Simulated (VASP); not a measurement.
# Ti19Sn5O48 (P1) in VASP: notebook

Runs on Ti19Sn5O48. Level: PBEsol. Tasks: single point.

Everything below comes from runs of VASP 6.6.1. Logs are shortened: lines on timing, memory, paths and dates and some standing lists are left out, and cuts for length are marked.

### 1 The cell of the first run

The typed cell holds 72 atoms: a = 9.250 Å, b = 9.250 Å, c = 8.972 Å, α = 90.00°, β = 90.00°, γ = 90.00°.

### 2 Single point, PBEsol

Input file INCAR:

```
SYSTEM = Ti19Sn5O48
ALGO = Normal
EDIFF = 1E-7
ENCUT = 520
GGA = PS
ISIF = 2
ISMEAR = -1
LASPH = .TRUE.
LCHARG = .FALSE.
LREAL = Auto
LUSENCCL = .FALSE.
LWAVE = .FALSE.
NBANDS = 335
NELM = 100
PREC = Accurate
SIGMA = 0.05
```

Input file KPOINTS:

```
Automatic mesh
0
Gamma
  1 1 1
  0.5 0.5 0.5
```

Input file POSCAR:

```
Ti19Sn5O48
1.0
    9.2503280000      0.0000000000      0.0000000000
    0.0000000000      9.2503280000      0.0000000000
    0.0000000000      0.0000000000      8.9723540000
Ti Sn O
19 5 48
Direct
    0.9999180000      0.0009390000      0.9998950000
    0.0019580000      0.0021960000      0.3351110000
    0.0020910000      0.0039960000      0.6642740000
    0.9985860000      0.4995920000      0.0036610000
    0.0000490000      0.5003880000      0.3323410000
    0.9997230000      0.5003530000      0.6627460000
    0.4963490000      0.9973700000      0.3359500000
    0.4980580000      0.0013270000      0.6644490000
    0.4994130000      0.4990220000      0.0031440000
    0.4998000000      0.4951720000      0.6663050000
    0.2477200000      0.2526120000      0.1604570000
    0.2495680000      0.2485430000      0.4974800000
    0.2487150000      0.2479830000      0.8321400000
    0.2489620000      0.7492630000      0.1671060000
    0.2508840000      0.7463240000      0.4955690000
    0.2461030000      0.7496840000      0.8305350000
    0.7485190000      0.2502010000      0.1698450000
    0.7498340000      0.2528270000      0.8362390000
    0.7480590000      0.7520400000      0.4990900000
    0.4988760000      0.9987360000      0.9999810000
    0.4997670000      0.5005650000      0.3337380000
    0.7500700000      0.2494180000      0.5017910000
    0.7542530000      0.7524640000      0.1704330000
    0.7506730000      0.7495140000      0.8347690000
    0.1527880000      0.1551150000      0.0050840000
    0.1523070000      0.1501820000      0.3318750000
    0.1508880000      0.1520460000      0.6650900000
    0.1529930000      0.6492470000      0.9998840000
    0.1511470000      0.6537920000      0.3319970000
    0.1536960000      0.6549580000      0.6703740000
    0.6528360000      0.1524860000      0.9995180000
    0.6536440000      0.1502070000      0.3287330000
    0.6521080000      0.1513510000      0.6656480000
    0.6542880000      0.6506770000      0.9982300000
    0.6530520000      0.6492210000      0.3339360000
    0.6555290000      0.6546370000      0.6668640000
    0.3489860000      0.3463430000      0.9971080000
    0.3501230000      0.3460670000      0.3353170000
    0.3462860000      0.3488150000      0.6670800000
    0.3448860000      0.8448630000      0.9976980000
    0.3484100000      0.8475880000      0.3353790000
    0.3478520000      0.8471890000      0.6673420000
    0.8466200000      0.3449950000      0.9972200000
    0.8456930000      0.3456890000      0.3316330000
    0.8485950000      0.3439570000      0.6652580000
    0.8447220000      0.8443460000      0.0042380000
    0.8497440000      0.8471170000      0.3346880000
    0.8464450000      0.8478660000      0.6675160000
    0.0959430000      0.3986500000      0.1663550000
    0.0973690000      0.3986880000      0.5058020000
    0.1012590000      0.4044030000      0.8308570000
    0.1006920000      0.9020440000      0.1659330000
    0.0980760000      0.9003010000      0.5000710000
    0.0947420000      0.9005760000      0.8348110000
    0.5966610000      0.4032480000      0.1657770000
    0.5953970000      0.4057290000      0.5029150000
    0.5970280000      0.4017210000      0.8310490000
    0.5946050000      0.9033610000      0.1633100000
    0.5985680000      0.9025880000      0.4995560000
    0.6010340000      0.9037170000      0.8356530000
    0.4062400000      0.0980760000      0.1673530000
    0.4035280000      0.0962300000      0.5014310000
    0.4022100000      0.0984890000      0.8370120000
    0.4054530000      0.5983430000      0.1609310000
    0.4002090000      0.5976990000      0.5009430000
    0.4030230000      0.5963080000      0.8344620000
    0.9080570000      0.0985390000      0.1652090000
    0.9015360000      0.0980930000      0.4988360000
    0.9020100000      0.0976110000      0.8311100000
    0.8979110000      0.5980010000      0.1670810000
    0.9015630000      0.5992950000      0.4966470000
    0.9000870000      0.5951640000      0.8336180000
```

Potentials or basis: VASP PAW PBE potentials, release 64 (Ti_sv, Sn_d, O).

Started as:

```
cat potpaw_PBE.64/Ti_sv/POTCAR potpaw_PBE.64/Sn_d/POTCAR potpaw_PBE.64/O/POTCAR > POTCAR
mpirun -np 1 vasp_std > vasp.out
```

OUTCAR:

```text
SYSTEM = Ti19Sn5O48
   EDIFF = 1E-7
   ENCUT = 520
   GGA = PS
   ISIF = 2
   ISMEAR = -1
   LASPH = .TRUE.
   LREAL = Auto
   NELM = 100
   PREC = Accurate

 ion  position               nearest neighbor table
   1  1.000  0.001  1.000-  67 1.93  54 1.96  69 1.98  52 1.98  25 2.01  46 2.04
   2  0.002  0.002  0.335-  68 1.95  26 1.95  53 1.97  67 1.97  52 2.00  47 2.01
   3  0.002  0.004  0.664-  27 1.94  68 1.96  69 1.96  53 1.97  54 2.00  48 2.04
   4  0.999  0.500  0.004-  49 1.95  70 1.96  72 1.98  28 1.99  43 2.01  51 2.02
   5  0.000  0.500  0.332-  71 1.96  49 1.97  70 1.98  29 1.99  44 2.02  50 2.03
   6  1.000  0.500  0.663-  50 1.92  71 1.97  51 1.99  72 1.99  45 2.01  30 2.02
   7  0.496  0.997  0.336-  62 1.94  41 1.95  59 1.95  61 1.96  58 2.00  32 2.03  20 3.01
   8  0.498  0.001  0.664-  62 1.92  59 1.97  33 1.99  42 1.99  63 2.00  60 2.02  20 3.01
   9  0.499  0.499  0.003-  64 1.90  55 1.93  66 1.97  37 1.98  57 2.00  34 2.01  21 2.97
  10  0.500  0.495  0.666-  56 1.90  57 1.93  39 1.96  65 1.99  66 1.99  36 2.06  21 2.98
  11  0.248  0.253  0.160-  25 1.88  37 1.94  49 1.95  26 2.01  38 2.03  61 2.05
  12  0.250  0.249  0.497-  38 1.95  26 1.96  27 1.97  50 1.98  39 1.99  62 2.00
  13  0.249  0.248  0.832-  27 1.96  39 1.97  37 1.97  63 1.98  25 1.98  51 1.99
  14  0.249  0.749  0.167-  29 1.95  52 1.97  40 1.97  28 1.97  41 1.99  64 2.01
  15  0.251  0.746  0.496-  29 1.93  41 1.94  65 1.95  30 2.00  53 2.01  42 2.01
  16  0.246  0.750  0.831-  30 1.89  42 1.96  40 1.96  54 1.98  28 1.98  66 2.03
  17  0.749  0.250  0.170-  32 1.91  44 1.92  31 1.98  55 1.99  43 2.00  67 2.04  22 2.98
[... 59 lines left out ...]
  71  0.902  0.599  0.497-   5 1.96   6 1.97  19 2.00
  72  0.900  0.595  0.834-   4 1.98  24 1.99   6 1.99

  LATTYP: Found a simple tetragonal cell.
 ALAT       =     9.2503280000
 C/A-ratio  =     0.9699498223

  Lattice vectors:

 A1 = (   9.2503280000,   0.0000000000,   0.0000000000)
 A2 = (   0.0000000000,   9.2503280000,   0.0000000000)
 A3 = (   0.0000000000,   0.0000000000,   8.9723540000)

Analysis of symmetry for initial positions (statically):
=====================================================================
 Subroutine PRICEL returns:
 Original cell was already a primitive cell.

 Routine SETGRP: Setting up the symmetry group for a
 simple tetragonal supercell.

 Subroutine GETGRP returns: Found  1 space group operations
 (whereof  1 operations were pure point group operations)
 out of a pool of 16 trial point group operations.

The static configuration has the point symmetry C_1 .

Analysis of symmetry for dynamics (positions and initial velocities):
=====================================================================
 Subroutine PRICEL returns:
 Original cell was already a primitive cell.

 Routine SETGRP: Setting up the symmetry group for a
 simple tetragonal supercell.

 Subroutine GETGRP returns: Found  1 space group operations
 (whereof  1 operations were pure point group operations)
 out of a pool of 16 trial point group operations.

The dynamic configuration has the point symmetry C_1 .

 Subroutine INISYM returns: Found  1 space group operations
 (whereof  1 operations are pure point group operations),
 and found     1 'primitive' translations

----------------------------------------------------------------------------------------

                                     Primitive cell

  volume of cell :     767.7515

  direct lattice vectors                    reciprocal lattice vectors
     9.250328000  0.000000000  0.000000000     0.108104275  0.000000000  0.000000000
     0.000000000  9.250328000  0.000000000     0.000000000  0.108104275  0.000000000
     0.000000000  0.000000000  8.972354000     0.000000000  0.000000000  0.111453471

  length of vectors
     9.250328000  9.250328000  8.972354000     0.108104275  0.108104275  0.111453471

  position of ions in fractional coordinates (direct lattice)
     0.999918000  0.000939000  0.999895000
     0.001958000  0.002196000  0.335111000
[... 44 lines left out ...]
   TEBEG  =    0.0;   TEEND  =   0.0 temperature during run
   PSTRESS=    0.0 pullay stress
   NELECT =     586.0000    total number of electrons
   NUPDOWN=      -1.0000    fix difference up-down
   EMIN   =  10.00;   EMAX   =-10.00  energy-range for DOS
   EFERMI =   0.00;   METHOD = LEGACY
   ISMEAR =    -1;   SIGMA  =   0.05  broadening in eV -4-tet -1-fermi 0-gaus
   EFERMI_NEDOS =   21; number of points for ismear=-14 and -15
   IALGO  =     38    algorithm
   IMIX   =      4    mixing-type and parameters
     AMIX     =   0.40;   BMIX     =  1.00
     AMIX_MAG =   1.60;   BMIX_MAG =  1.00
  volume/ion in A,a.u.               =      10.66        71.96
  Fermi-wavevector in a.u.,A,eV,Ry     =   1.496122  2.827262 30.455042  2.238382
  Thomas-Fermi vector in A             =   2.608179
   LORBIT       =      0    0 simple, 1 ext, 2 COOP (PROOUT), +10 PAW based schemes
   GGA     = PS    functional components
   LHFCALC =     F    Hartree Fock is set to
   AEXX    =    0.0000 exact exchange contribution
   IVDW    =     0    specifies the selected vdW correction
   LEPSILON=     F    determine dielectric tensor
   LRPA    =     F    only Hartree local field effects (RPA)
 non-spin polarized calculation
  energy-cutoff  :      520.00
  volume of cell :      767.75
 maximum number of plane-waves:     20576
 NGX is ok and might be reduce to    70
   NGX = 35   NGY = 35   NGZ = 33

 number of electron     586.0000012 magnetization

 Free energy of the ion-electron system (eV)
  ---------------------------------------------------
  ext. energy  EPLUGINS =         0.00000000
  ---------------------------------------------------
  free energy    TOTEN  =      -628.05502808 eV

  energy without entropy =     -628.05502808  energy(sigma->0) =     -628.05502808

 E-fermi :   5.9170     XC(G=0): -11.6892

 val. band max:        4.7239041343   @ k =   0.5000   0.5000   0.5000
 cond. band min:       7.1372155918   @ k =   0.5000   0.5000   0.5000
 fundamental gap:      2.4133114575
 Fermi energy:         5.9170418779

 k-point     1 :       0.5000    0.5000    0.5000
  band No.  band energies     occupation
      1     -51.9153      2.00000
      2     -51.7352      2.00000
      3     -51.7139      2.00000
      4     -51.6577      2.00000
      5     -51.6545      2.00000
      6     -51.6470      2.00000
[... 297 lines left out ...]
    304       7.4725      0.00000
    305       7.4991      0.00000
 [bands above 305 left out]

------------------------ aborting loop because EDIFF is reached ----------------------------------------

  FORCE on cell =-STRESS in cart. coord.  units (eV):
  Direction    XX          YY          ZZ          XY          YZ          ZX
  --------------------------------------------------------------------------------------
  -------------------------------------------------------------------------------------
  Total       14.0322252     14.5573228     19.1455017     -0.8217702      0.4326308     -0.2362181
  in kB       29.2830604     30.3788570     39.9536692     -1.7149060      0.9028329     -0.4929502
  external PRESSURE =      33.2051956 kB  Pullay stress =       0.0000000 kB

 VOLUME and BASIS-vectors are now :
 -----------------------------------------------------------------------------
  energy-cutoff  :      520.00
  volume of cell :      767.75
      direct lattice vectors                 reciprocal lattice vectors
     9.250328000  0.000000000  0.000000000     0.108104275  0.000000000  0.000000000
     0.000000000  9.250328000  0.000000000     0.000000000  0.108104275  0.000000000
     0.000000000  0.000000000  8.972354000     0.000000000  0.000000000  0.111453471

 POSITION                                       TOTAL-FORCE (eV/Angst)
 -----------------------------------------------------------------------------------
      9.24957      0.00869      8.97141        -0.498210     -0.510415     -0.134302
      0.01811      0.02031      3.00673         0.011914     -0.371641     -0.362019
      0.01934      0.03696      5.96010        -0.607430     -0.834013      0.534486
      9.23725      4.62139      0.03285         0.091396      0.219791     -1.412320
      0.00045      4.62875      2.98188        -0.483713     -0.127332      0.477068
      9.24777      4.62843      5.94639        -0.220628     -0.070677      0.908888
[... 64 lines left out ...]
      8.33975      5.54368      4.45609         0.660617     -0.655250     -0.120871
      8.32610      5.50546      7.47952         1.824481     -1.613494      0.090638
 -----------------------------------------------------------------------------------
    total drift:                               -0.040034     -0.000434     -0.027246

  FREE ENERGIE OF THE ION-ELECTRON SYSTEM (eV)
  ---------------------------------------------------
  free  energy   TOTEN  =      -628.0550280786 eV

  energy  without entropy=     -628.0550280783  energy(sigma->0) =     -628.05502808
```

Wall time 70 s (1 × NVIDIA H100 80GB with 1 thread of Intel Xeon Platinum 8481C at 2.70GHz (Sapphire Rapids), shared host); peak memory 1.6 GiB.

Results:

```
Free energy            : -628.0550 eV
Pressure               : 3.3 GPa
Largest force          : 4.228 eV/Å
Band gap on the k mesh : 2.41 eV
```

Forces in eV/Å, atoms in the order of the input:
```
Ti  -0.498 -0.510 -0.134
Ti   0.012 -0.372 -0.362
Ti  -0.607 -0.834  0.534
Ti   0.091  0.220 -1.412
Ti  -0.484 -0.127  0.477
Ti  -0.221 -0.071  0.909
Ti   0.417  0.314 -0.454
Ti   0.508 -0.259  0.448
Ti   0.401  0.825 -1.667
Ti   0.004  0.767  1.706
Ti   0.898 -0.506  0.435
Ti   0.135  0.252 -0.100
Ti   0.226  0.400 -0.222
Ti   0.109  0.314 -1.228
Ti   0.152  0.281  1.160
Ti   0.638 -0.074  0.192
Ti  -0.289 -0.356 -1.056
Ti  -0.174 -0.311  0.407
Ti   0.055 -0.003  1.111
Sn  -0.099 -0.113 -0.338
Sn  -0.312  0.188 -0.246
Sn  -0.879  0.016 -0.726
Sn  -2.329 -0.118 -0.441
Sn  -0.138  0.295 -0.449
O   -0.081 -0.209 -0.499
O    0.359  0.389  0.213
O    0.351  0.077  0.066
O   -0.224 -0.055  0.432
O   -0.032 -0.441 -0.030
O   -0.467 -0.458 -0.694
O    1.309  1.389  0.077
O   -0.773 -0.569 -0.853
O   -1.216 -1.034  1.670
O   -1.957 -1.957  1.037
O    0.424  0.705  1.464
O   -1.408 -1.340 -2.209
O   -0.365 -0.253  0.303
O   -1.607 -1.251  0.002
O   -0.211 -0.497 -0.131
O   -1.152 -0.959  0.408
O   -0.227 -0.342 -0.128
O   -0.039  0.085 -0.202
O    0.292  0.283  0.288
O    1.290  1.366 -1.299
O    1.297  1.524  1.938
O    2.970  2.929 -0.688
O    1.148  1.312  1.979
O    1.265  1.109 -2.035
O   -0.270  0.555  0.250
O   -0.226  0.404 -0.772
O   -0.396 -0.030  0.264
O   -0.231  0.046  0.058
O   -0.138  0.345 -0.082
O   -0.052  0.338 -0.104
O    1.249 -1.255 -1.280
O    0.419 -0.505  1.169
O    0.098 -0.046 -0.100
O    0.403 -0.536  2.697
O   -0.280  0.231 -0.081
O   -0.725  0.584 -2.052
O   -1.481  1.173  1.883
O   -0.186  0.134 -0.129
O   -1.239  1.067 -2.271
O   -1.229  0.945 -0.643
O   -0.974  0.947  1.212
O    0.044 -0.099 -0.153
O   -0.254 -0.019  0.152
O    1.623 -1.481 -0.073
O    0.356 -0.191  0.219
O    2.443 -2.362  0.218
O    0.661 -0.655 -0.121
O    1.824 -1.613  0.091
```

Caveat: the k points lie up to 0.70 Å⁻¹ apart; the PAW data sets were made with another functional, which shifts forces and pressure a little; spin-orbit coupling is left out, which moves the levels of the heavy elements; a shifted mesh leaves out Γ, where band edges can lie. A k mesh can miss the band edges.

(Continued in part 2 of 2.)
